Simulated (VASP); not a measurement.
Set up this calculation in VASP 6.6.1, as the native input.

- Task: single point
- Functional: PBEsol
- Potentials or basis: VASP PAW PBE potentials, release 64 (Ba_sv, O)
- Cutoff: 600 eV
- k mesh: 8 × 8 × 8
- Occupations: gaussian, width 0.01 eV
- Spin: no spin polarisation
- Dipole correction: no
- Further INCAR settings: ALGO = Normal; EDIFF = 1e-06; NBANDS = 15

The structure of BaO lies in POSCAR:

```
BaO
1.0
    0.0000000000      2.7451861549      2.7451861549
    2.7451861549      0.0000000000      2.7451861549
    2.7451861549      2.7451861549      0.0000000000
Ba O
1 1
Direct
    0.0018213701      0.0018213701      0.0018213701
    0.5000000000      0.5000000000      0.5000000000
```

This cell differs from its parent crystal: 0.01, 0.01] A.

The input as run:

INCAR

```
ALGO     = Normal         # electronic algorithm
EDIFF    = 1E-6           # SCF threshold, eV
ENCUT    = 600            # plane-wave cutoff, eV
GGA      = PS             # functional
GGA_COMPAT= False        
ISIF     = 2              # what is computed and relaxed
ISMEAR   = 0              # smearing method
LASPH    = True           # aspherical terms in the spheres
LCHARG   = False          # write CHGCAR
LREAL    = False          # projectors in reciprocal space
LWAVE    = False          # write WAVECAR
NBANDS   = 15             # bands
NELM     = 120            # most SCF steps
PREC     = Accurate       # precision mode
SIGMA    = 0.01           # smearing width, eV
```

KPOINTS

```
k-points
0
Gamma
  8 8 8
```

Potentials or basis: VASP PAW PBE potentials, release 64 (Ba_sv, O).

Run with:

```sh
$ cat potpaw_PBE.64/Ba_sv/POTCAR potpaw_PBE.64/O/POTCAR > POTCAR
$ mpirun -np 1 vasp_std > vasp.out
```

It gave:

| Property | Result |
| --- | --- |
| Pressure | 1.8 GPa |
| Largest force | 0.012 eV/Å |
| Band gap on the k mesh | 1.77 eV |

Caveat: the cell differs from its parent crystal (0.01, 0.01] A); the PAW data sets were made with another functional, which shifts forces and pressure a little; spin-orbit coupling is left out, which moves the levels of the heavy elements.

Run time: 41 s on 1 thread of Intel Xeon 6975P-C (shared host), peak memory 0.21 GiB.
